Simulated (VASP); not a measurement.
# PPt (Imm2) in VASP: a series of runs

Runs on PPt. Level: r2SCAN. Tasks: single point.

All numbers are computed with VASP 6.6.1; they aren't measurements. Logs are shortened: lines on timing, memory, paths and dates and some standing lists are left out, and cuts for length are marked.

**1. The cell of the first run**

It takes space group Imm2 (No. 44, orthorhombic). The conventional cell has a = 3.764 Å, b = 3.764 Å, c = 5.323 Å, α = 90.00°, β = 90.00°, γ = 90.00°. Pt (site symmetry mm2) has 4 P at 2.26 to 2.35 Å within 3.0 Å. P (site symmetry mm2) has 4 Pt at 2.26 to 2.35 Å within 3.0 Å.

**2. Single point, r2SCAN (atom 1 (Pt) moved 0.08 Å along x)**

File POSCAR:

```
PPt
1.0
    0.0000000000      2.6616641766      2.6616641766
    2.6616641766      0.0000000000      2.6616641766
    2.6616641766      2.6616641766      0.0000000000
Pt P
1 1
Direct
   -0.0150281919      0.0150281919      0.0150281919
    0.2500000000      0.2500000000      0.2500000000
```

File INCAR.step1:

```
SYSTEM = PPt
ALGO = Normal ; EDIFF = 1E-4
ENCUT = 520 ; GGA = PE
ISMEAR = 0 ; LASPH = .True.
LCHARG = .False. ; LREAL = .False.
LWAVE = .True. ; NBANDS = 14
NELM = 100 ; PREC = Accurate
SIGMA = 0.05
```

File INCAR.step2:

```
SYSTEM = PPt
ALGO = Normal ; EDIFF = 1E-6
ENCUT = 520 ; ISIF = 2
ISMEAR = 0 ; ISTART = 1
LASPH = .True. ; LCHARG = .True.
LELF = .True. ; LMIXTAU = .True.
LREAL = .False. ; LVHAR = .True.
LWAVE = .False. ; METAGGA = R2SCAN
NBANDS = 14 ; NELM = 100
PREC = Accurate ; SIGMA = 0.05
```

File KPOINTS:

```
k-points
0
Gamma
  12 12 12
  0 0 0
```

Potentials or basis: VASP PAW PBE potentials, release 64 (Pt, P).

Launch:

```bash
cat potpaw_PBE.64/Pt/POTCAR potpaw_PBE.64/P/POTCAR > POTCAR
cp INCAR.step1 INCAR
mpirun -np 1 vasp_std > vasp.out
cp INCAR.step2 INCAR
mpirun -np 1 vasp_std > vasp.out
```

OUTCAR:

```text
SYSTEM = PPt
   EDIFF = 1E-6
   ENCUT = 520
   ISIF = 2
   ISMEAR = 0
   ISTART = 1
   LASPH = .True.
   LREAL = .False.
   METAGGA = R2SCAN
   NELM = 100
   PREC = Accurate

 ion  position               nearest neighbor table
   1  0.985  0.015  0.015-   2 2.26   2 2.26   2 2.35   2 2.35
   2  0.250  0.250  0.250-   1 2.26   1 2.26   1 2.35   1 2.35

  LATTYP: Found a face centered cubic cell.
 ALAT       =     5.3233283532

  Lattice vectors:

 A1 = (   0.0000000000,   2.6616641766,   2.6616641766)
 A2 = (   2.6616641766,   0.0000000000,   2.6616641766)
 A3 = (   2.6616641766,   2.6616641766,   0.0000000000)

Analysis of symmetry for initial positions (statically):
=====================================================================
 Subroutine PRICEL returns:
 Original cell was already a primitive cell.

 Routine SETGRP: Setting up the symmetry group for a
 face centered cubic supercell.

 Subroutine GETGRP returns: Found  4 space group operations
 (whereof  4 operations were pure point group operations)
 out of a pool of 48 trial point group operations.

The static configuration has the point symmetry C_2v.

Analysis of symmetry for dynamics (positions and initial velocities):
=====================================================================
 Subroutine PRICEL returns:
 Original cell was already a primitive cell.

 Routine SETGRP: Setting up the symmetry group for a
 face centered cubic supercell.

 Subroutine GETGRP returns: Found  4 space group operations
 (whereof  4 operations were pure point group operations)
 out of a pool of 48 trial point group operations.

The dynamic configuration has the point symmetry C_2v.

 Subroutine INISYM returns: Found  4 space group operations
 (whereof  4 operations are pure point group operations),
 and found     1 'primitive' translations

----------------------------------------------------------------------------------------

                                     Primitive cell

  volume of cell :      37.7129

  direct lattice vectors                    reciprocal lattice vectors
     0.000000000  2.661664177  2.661664177    -0.187852399  0.187852399  0.187852399
     2.661664177  0.000000000  2.661664177     0.187852399 -0.187852399  0.187852399
     2.661664177  2.661664177  0.000000000     0.187852399  0.187852399 -0.187852399

  length of vectors
     3.764161577  3.764161577  3.764161577     0.325369899  0.325369899  0.325369899

  position of ions in fractional coordinates (direct lattice)
     0.984971808  0.015028192  0.015028192
     0.250000000  0.250000000  0.250000000

  ion indices of the primitive-cell ions
   primitive index   ion index
                 1           1
                 2           2

----------------------------------------------------------------------------------------

 KPOINTS: k-points

Automatic generation of k-mesh.
 Grid dimensions read from file:
 generate k-points for:   12   12   12

 Generating k-lattice:

  Cartesian coordinates                     Fractional coordinates (reciprocal lattice)
    -0.015654367  0.015654367  0.015654367     0.083333333  0.000000000  0.000000000
     0.015654367 -0.015654367  0.015654367     0.000000000  0.083333333  0.000000000
     0.015654367  0.015654367 -0.015654367     0.000000000  0.000000000  0.083333333

  Length of vectors
     0.027114158  0.027114158  0.027114158

  Shift w.r.t. Gamma in fractional coordinates (k-lattice)
     0.000000000  0.000000000  0.000000000

 Subroutine IBZKPT returns following result:
 ===========================================

 Found    280 irreducible k-points:

 Following reciprocal coordinates:
            Coordinates               Weight
  0.000000  0.000000  0.000000      1.000000
  0.083333  0.000000  0.000000      4.000000
  0.000000  0.083333  0.000000      4.000000
  0.166667  0.000000  0.000000      4.000000
  0.000000  0.166667  0.000000      4.000000
  0.250000  0.000000  0.000000      4.000000
[... 16 lines left out ...]
  0.166667 -0.083333 -0.083333      4.000000
  0.333333  0.083333  0.000000      8.000000
 [... further k-points ...]
   k-points           NKPTS =    280   k-points in BZ     NKDIM =    280   number of bands    NBANDS=     14
   number of dos      NEDOS =    301   number of ions     NIONS =      2
   total plane-waves  NPLWV =  21952
   dimension x,y,z NGX =    28 NGY =   28 NGZ =   28
   dimension x,y,z NGXF=    56 NGYF=   56 NGZF=   56
   ions per type =               1   1
   NGX,Y,Z   is equivalent  to a cutoff of  12.37, 12.37, 12.37 a.u.
   NGXF,Y,Z  is equivalent  to a cutoff of  24.73, 24.73, 24.73 a.u.
 SYSTEM =  PPt
   PREC   = accura    normal or accurate (medium, high low for compatibility)
   ISTART =      1    job   : 0-new  1-cont  2-samecut
   ICHARG =      0    charge: 1-file 2-atom 10-const
   ISPIN  =      1    spin polarized calculation?
   LNONCOLLINEAR =      F non collinear calculations
   LSORBIT =      F    spin-orbit coupling
   LASPH  =      T    aspherical Exc in radial PAW
   ENCUT  =  520.0 eV  38.22 Ry    6.18 a.u.   7.00  7.00  7.00*2*pi/ulx,y,z
   NELM   =    100;   NELMIN=  2; NELMDL=  0     # of ELM steps
   EDIFF  = 0.1E-05   stopping-criterion for ELM
   LREAL  =      F    real-space projection
   EDIFFG = 0.1E-04   stopping-criterion for IOM
   NSW    =      0    number of steps for IOM
   IBRION =     -1    ionic relax: 0-MD 1-quasi-New 2-CG
   NFREE  =      0    steps in history (QN), initial steepest desc. (CG)
   ISIF   =      2    stress and relaxation
   ISYM   =      2    0-nonsym 1-usesym 2-fastsym
   POTIM  = 0.5000    time-step for ionic-motion
   TEBEG  =    0.0;   TEEND  =   0.0 temperature during run
   PSTRESS=    0.0 pullay stress
   NELECT =      15.0000    total number of electrons
   NUPDOWN=      -1.0000    fix difference up-down
   EMIN   =  10.00;   EMAX   =-10.00  energy-range for DOS
   EFERMI =   0.00;   METHOD = LEGACY
   ISMEAR =     0;   SIGMA  =   0.05  broadening in eV -4-tet -1-fermi 0-gaus
   EFERMI_NEDOS =   21; number of points for ismear=-14 and -15
   IALGO  =     38    algorithm
   IMIX   =      4    mixing-type and parameters
     AMIX     =   0.40;   BMIX     =  1.00
     AMIX_MAG =   1.60;   BMIX_MAG =  1.00
  volume/ion in A,a.u.               =      18.86       127.25
  Fermi-wavevector in a.u.,A,eV,Ry     =   1.203951  2.275137 19.721604  1.449497
  Thomas-Fermi vector in A             =   2.339689
   LORBIT       =      0    0 simple, 1 ext, 2 COOP (PROOUT), +10 PAW based schemes
   METAGGA = R2SCAN    functional components
   LHFCALC =     F    Hartree Fock is set to
   AEXX    =    0.0000 exact exchange contribution
   IVDW    =     0    specifies the selected vdW correction
   LEPSILON=     F    determine dielectric tensor
   LRPA    =     F    only Hartree local field effects (RPA)
 non-spin polarized calculation
 Gauss-broadening in eV      SIGMA  =   0.05
  energy-cutoff  :      520.00
  volume of cell :       37.71
 maximum number of plane-waves:      1036
   NGX = 13   NGY = 13   NGZ = 13

 number of electron      15.0000000 magnetization

 Free energy of the ion-electron system (eV)
  ---------------------------------------------------
  ext. energy  EPLUGINS =         0.00000000
  ---------------------------------------------------
  free energy    TOTEN  =       -61.21996817 eV

  energy without entropy =      -61.21831164  energy(sigma->0) =      -61.21913990

 E-fermi :   7.3192     XC(G=0): -11.5672

 val. band max:        7.3182922655   @ k =  -0.3333   0.4167   0.0833
 cond. band min:       7.3268611178   @ k =  -0.4167   0.3333   0.0000
 fundamental gap:      0.0085688523
 Fermi energy:         7.3191740925

 k-point     1 :       0.0000    0.0000    0.0000
  band No.  band energies     occupation
      1      -6.4903      2.00000
      2       0.6184      2.00000
      3       0.7592      2.00000
      4       0.9486      2.00000
      5       3.2382      2.00000
      6       3.2692      2.00000
      7      10.8327      0.00000
      8      11.2834      0.00000
      9      11.7724      0.00000
     10      11.8400      0.00000
     11      14.3338      0.00000
     12      14.4289      0.00000
     13      14.5610      0.00000
     14      20.4148      0.00000

 k-point     2 :       0.0833    0.0000    0.0000
  band No.  band energies     occupation
      1      -6.4034      2.00000
      2       0.5955      2.00000
      3       0.7904      2.00000
      4       0.9868      2.00000
      5       3.2244      2.00000
      6       3.2499      2.00000
      7      10.4594      0.00000
      8      11.1516      0.00000
      9      11.3083      0.00000
     10      11.9010      0.00000
     11      14.3928      0.00000
     12      14.6705      0.00000
     13      14.6862      0.00000
     14      20.6786      0.00000

 k-point     3 :       0.0000    0.0833    0.0000
  band No.  band energies     occupation
      1      -6.4085      2.00000
      2       0.6568      2.00000
      3       0.7570      2.00000
      4       0.9363      2.00000
      5       3.2282      2.00000
      6       3.2644      2.00000
      7      10.3714      0.00000
      8      11.1790      0.00000
      9      11.6116      0.00000
     10      11.8190      0.00000
     11      14.3884      0.00000
     12      14.5632      0.00000
     13      14.6607      0.00000
     14      20.6509      0.00000

 k-point     4 :       0.1667    0.0000    0.0000
  band No.  band energies     occupation
      1      -6.1566      2.00000
      2       0.5174      2.00000
      3       0.9109      2.00000
      4       1.0848      2.00000
      5       3.2065      2.00000
      6       3.2118      2.00000
      7       9.0457      0.00000
      8      10.7764      0.00000
      9      10.8191      0.00000
     10      12.0016      0.00000
     11      14.6600      0.00000
     12      15.0074      0.00000
     13      15.1541      0.00000
     14      20.2269      0.00000

 k-point     5 :       0.0000    0.1667    0.0000
  band No.  band energies     occupation
      1      -6.1769      2.00000
      2       0.7109      2.00000
      3       0.7585      2.00000
      4       0.9580      2.00000
      5       3.2154      2.00000
      6       3.2696      2.00000
      7       9.0634      0.00000
      8      10.9215      0.00000
      9      11.0669      0.00000
     10      11.9954      0.00000
     11      14.4504      0.00000
[... 276 lines left out ...]
 k-point    22 :       0.0833    0.0000    0.2500
  band No.  band energies     occupation
      1      -5.8929      2.00000
      2       0.5739      2.00000
      3       0.9472      2.00000
      4       1.0302      2.00000
      5       3.1012      2.00000
      6       3.4199      2.00000
      7       8.0078      0.00000
      8       9.9653      0.00000
      9      10.4176      0.00000
     10      12.5951      0.00000
     11      14.2969      0.00000
     12      15.3767      0.00000
     13      15.8388      0.00000
     14      19.4557      0.00000

 k-point    23 :       0.1667   -0.0833   -0.0833
  band No.  band energies     occupation
      1      -5.8655      2.00000
      2       0.4550      2.00000
      3       0.9834      2.00000
      4       1.2386      2.00000
      5       3.0703      2.00000
      6       3.3590      2.00000
      7       7.9349      0.00000
      8       9.7498      0.00000
      9      10.3111      0.00000
     10      12.5861      0.00000
     11      14.4606      0.00000
     12      15.5061      0.00000
     13      15.7493      0.00000
     14      19.5343      0.00000

 k-point    24 :       0.3333    0.0833    0.0000
  band No.  band energies     occupation
      1      -5.4691      2.00000
      2       0.4465      2.00000
      3       1.2629      2.00000
      4       1.2834      2.00000
      5       3.1250      2.00000
      6       3.4019      2.00000
      7       6.1531      2.00000
      8       9.1304      0.00000
      9       9.7278      0.00000
     10      12.6396      0.00000
     11      15.0281      0.00000
     12      15.9890      0.00000
     13      16.2717      0.00000
     14      19.8103      0.00000

 [... further k-points ...]
[... 5 lines left out ...]
  --------------------------------------------------------------------------------------
  -------------------------------------------------------------------------------------
  Total       -0.0178639      0.1329082      0.1329082      0.0000000      0.9825977      0.0000000
  in kB       -0.7589229      5.6464135      5.6464135      0.0000000     41.7442386      0.0000000
  external PRESSURE =       3.5113013 kB  Pullay stress =       0.0000000 kB

 VOLUME and BASIS-vectors are now :
 -----------------------------------------------------------------------------
  energy-cutoff  :      520.00
  volume of cell :       37.71
      direct lattice vectors                 reciprocal lattice vectors
     0.000000000  2.661664177  2.661664177    -0.187852399  0.187852399  0.187852399
     2.661664177  0.000000000  2.661664177     0.187852399 -0.187852399  0.187852399
     2.661664177  2.661664177  0.000000000     0.187852399  0.187852399 -0.187852399

 POSITION                                       TOTAL-FORCE (eV/Angst)
 -----------------------------------------------------------------------------------
      0.08000      2.66166      2.66166        -0.878166     -0.000000     -0.000000
      1.33083      1.33083      1.33083         0.878166      0.000000      0.000000
 -----------------------------------------------------------------------------------
    total drift:                               -0.000012      0.000001      0.000001

  FREE ENERGIE OF THE ION-ELECTRON SYSTEM (eV)
  ---------------------------------------------------
  free  energy   TOTEN  =       -61.2199681718 eV

  energy  without entropy=      -61.2183116360  energy(sigma->0) =      -61.21913990
```

Wall time 5.4 min (1 thread of Intel Xeon Platinum 8488C (Sapphire Rapids), shared host); peak memory 0.28 GiB.

What came out:

```
Free energy   : -61.2200 eV
Pressure      : 0.4 GPa
Largest force : 0.878 eV/Å
```

Forces in eV/Å, atoms in the order of the input:
```
Pt  -0.878  0.000  0.000
P    0.878  0.000  0.000
```

Stress tensor (GPa, compression positive):
```
-0.08  0.00  0.00
 0.00  0.56  4.17
 0.00  4.17  0.56
```

Caveat: the cell differs from its parent crystal (atom 1 (Pt) moved 0.08 Å along x); the PAW data sets were made with another functional, which shifts forces and pressure a little; spin-orbit coupling is left out, which moves the levels of the heavy elements.

(Part 1 of 2 ends here.)
